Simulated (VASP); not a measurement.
A run of VASP 6.6.1 is set up as follows.

INCAR

```
SYSTEM = CaAl15N15
PREC = Accurate
ENCUT = 520
EDIFF = 1E-6
ISMEAR = 0
SIGMA = 0.01
LREAL = Auto
LASPH = .True.
NELM = 150
ALGO = Normal
ISIF = 2
LWAVE = .False.
LCHARG = .False.
ISPIN = 2
MAGMOM = 0.01 0 0 0 0.04 0 0 0 0.04 0 0 0 0 0 0 0.07 0 0 0 0.01 0.01 0 0.01 0.01 0.02 0 0.01 0.03 0 0 0
LORBIT = 11
NUPDOWN = 1.0
GGA = PE
NELECT = 131.0
NBANDS = 90
```

File KPOINTS:

```
Automatic mesh
0
Gamma
  1 1 1
  0.25 0.25 0.25
```

POSCAR

```
CaAl15N15
1.0
    6.2595139102      0.0000000601      0.0000000000
   -3.1297570100      5.4208980298      0.0000000000
    0.0000000000      0.0000000000     10.0348065900
Al Ca N
15 1 15
Direct
    0.3428415656      0.1567024437      0.2605454542
    0.3332856993      0.1677198313      0.7550366676
    0.1680270821      0.3315169382      1.0005749060
    0.3371061654      0.6668757929      0.2490853239
    0.1660881787      0.8394483947      0.4907952160
    0.3308841497      0.6679514978      0.7521388531
    0.1651688876      0.8319993257      1.0013832371
    0.8332773890      0.1628126190      0.2491074235
    0.6611057570      0.3339123686      0.4909895373
    0.8321824898      0.1693275661      0.7522046797
    0.6676042875      0.3342931691      1.0013530458
    0.8333266679      0.6656436250      0.2530293993
    0.6605003774      0.8396499006      0.4969670223
    0.8320553724      0.6691384974      0.7454373402
    0.6669470611      0.8323166249      0.9997746967
    0.1877604636      0.3127550354      0.4937800843
    0.1741790496      0.3266115724      0.1938753527
    0.3345801591      0.1650437702      0.9434367771
    0.1668608603      0.3331262303      0.7130964794
    0.3418836428      0.6989094261      0.4314354187
    0.1656224692      0.8256840921      0.1881010187
    0.3324843873      0.6697083817      0.9433938871
    0.1687637567      0.8375954726      0.6876332963
    0.8014462398      0.1581187173      0.4314452671
    0.6735713588      0.3332212945      0.1880433826
    0.8295380577      0.1664676055      0.9432522815
    0.6641581713      0.3329869797      0.6876578206
    0.8273553802      0.6722324453      0.4415407493
    0.6708797329      0.8290099026      0.1867378756
    0.8322231642      0.6674597488      0.9368572775
    0.6649586458      0.8350940605      0.6909079189
```

Potentials or basis: VASP PAW PBE potentials, release 64 (Al, Ca_sv, N).

The run is started by

```bash
$ cat potpaw_PBE.64/Al/POTCAR potpaw_PBE.64/Ca_sv/POTCAR potpaw_PBE.64/N/POTCAR > POTCAR
$ mpirun -np 1 vasp_std > vasp.out
```

(1) What does it give for the largest force?

Answers

(1) 0.372 eV/Å.

Caveat: the k points lie up to 0.58 Å⁻¹ apart; the cell carries a net charge on a neutralising background, which shifts energy and pressure; the total moment is fixed, so each spin has its own Fermi level and the state may be an excited one.

Timing: the PBE single point behind this (31 atoms in its input) took 12 min of wall time on one MPI rank of Intel Xeon 6975P-C (Granite Rapids). The host was shared with other jobs.
